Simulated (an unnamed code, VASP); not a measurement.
One calculation of ZnSnO2, two programs

File INCAR:

```
SYSTEM = ZnSnO2
PREC = Accurate
ENCUT = 600
EDIFF = 1E-7
ISMEAR = 0
SIGMA = 0.1
LREAL = .FALSE.
LASPH = .TRUE.
NELM = 100
ALGO = Normal
ISIF = 3
LWAVE = .FALSE.
LCHARG = .FALSE.
GGA = PE
IBRION = 2
NSW = 90
EDIFFG = -0.04
```

The input KPOINTS:

```
regular mesh
0
G
  4 4 6
  0 0 0
```

The input POSCAR:

```
ZnSnO2
1.0
    4.3192733300      0.0000000000      0.0000000000
    0.0000000000      4.3192733300      0.0000000000
    0.0000000000      0.0000000000      2.6717211400
Zn Sn O
1 1 2
Direct
    0.0000000000      0.0000000000      0.0000000000
    0.5000000000      0.5000000000      0.5000000000
    0.5000000000      0.0000000000      0.0000000000
    0.0000000000      0.5000000000      0.0000000000
```

Input for the unnamed code:

```yaml
crystal:
  lattice:
    - [4.31927333, 0.0, 0.0]
    - [0.0, 4.31927333, 0.0]
    - [0.0, 0.0, 2.67172114]
  atoms:
    - { symbol: Zn, position: [0.0, 0.0, 0.0] }
    - { symbol: Sn, position: [0.5, 0.5, 0.5] }
    - { symbol: O, position: [0.5, 0.0, 0.0] }
    - { symbol: O, position: [0.0, 0.5, 0.0] }
basis:
  ecutwfc: 420
kpoints:
  mp_grid: { grid: [4, 4, 6] }
hamiltonian:
  xc: pbe
scf:
  occupations: { method: gaussian, width: 0.1 }
  lower_state_search: "off"
output:
  forces: true
  stress: true
  eigenvalues: true
relax:
  adjacent_minimum: "off"
  f_tol: 0.04
  max_steps: 70
  cell: { stress_tol: 0.4 }
```

Alike in both runs: task relaxation of cell and atoms; functional PBE; k mesh 4 × 4 × 6; occupations gaussian, width 0.1 eV; no spin polarisation.

|  | VASP | unnamed code |
| --- | --- | --- |
| version | VASP 6.6.1 | unnamed code |
| potentials or method | VASP PAW PBE potentials, release 64 (Zn, Sn_d, O), cutoff 600 eV | scalar-relativistic, plane waves, PAW |
| valence electrons in the cell | 38 | 38 |

VASP gave:

```
gap on the k mesh at the Fermi level, each at its own relaxed structure (eV) : none
relaxed volume (Å³/atom)                                                     : 14.08
relaxed length of the cell vector where the two differ most (Å)              : 3.385
```

Question: Estimate the unnamed code's values.

Answer: gap on the k mesh at the Fermi level, each at its own relaxed structure (eV): none; relaxed volume (Å³/atom): 14.22; relaxed length of the cell vector where the two differ most (Å): 3.444.

A gap of «none» marks a metal or a gap that the smearing closes.

The k mesh is coarse, so the values compare programs but aren't converged.

Run times:

- unnamed code: 14 s of wall time on 1 thread of an AMD EPYC 9R45 (Zen 5), started by `dft run input.yaml --threads 1 --pin off --max-ram 2048MiB --backend cpu --events-out ev --progress --plain --runs-dir out`.

Each run was timed once on a shared host, so it is rough. The unnamed code's time covers its whole relaxation, of 14 steps. The unnamed code was a development build.
